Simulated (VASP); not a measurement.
Wanted: the native input for a VASP 6.6.1 run.

```
Task                   : single point
Functional             : RPBE
Potentials or basis    : VASP PAW PBE potentials, release 64 (Fe)
Cutoff                 : 520 eV
k mesh                 : 17 × 17 × 8
Occupations            : fermi-dirac, width 0.05 eV
Spin                   : collinear spin, ferromagnetic start
Starting moments       : [2.635, 2.635] μB
Dipole correction      : no
Further INCAR settings : ALGO = Normal; EDIFF = 1e-06; NBANDS = 19
```

The structure of Fe lies in POSCAR:

```
Fe
1.0
   -1.6279035475      1.6280562755      1.2423689455
    1.6280562755     -1.6279035475      1.2423689455
    3.0525904719      3.0525904719     -1.2420892239
Fe
2
Direct
    0.0000173639      0.9999826361      1.0000000000
    0.7499826361      0.2500173639      0.5000000000
```

One way to write it, as run:

INCAR

```
ALGO = Normal ; EDIFF = 1E-6
ENCUT = 520 ; GGA = RP
ISIF = 2 ; ISMEAR = -1
ISPIN = 2 ; LASPH = True
LCHARG = False ; LMAXMIX = 4
LORBIT = 11 ; LREAL = False
LWAVE = False ; MAGMOM = 2.635 2.635
NBANDS = 19 ; NELM = 150
PREC = Accurate ; SIGMA = 0.05
```

KPOINTS

```
k-points
0
Gamma
  17 17 8
```

Potentials or basis: VASP PAW PBE potentials, release 64 (Fe).

Command:

```sh
$ cat potpaw_PBE.64/Fe/POTCAR > POTCAR
$ mpirun -np 1 vasp_std > vasp.out
```

It gave:

```
Pressure                                              : 0.2 GPa
Net moment                                            : 5.17 μB per cell
Site moments                                          : Fe +2.59 μB
Valence electrons inside the program's atomic spheres : Fe 7.12
```

Caveat: the PAW data sets were made with another functional, which shifts forces and pressure a little.

Run time: 7.4 min on 1 thread of Intel Xeon 8259CL, with other jobs on the host, peak memory 0.48 GiB.
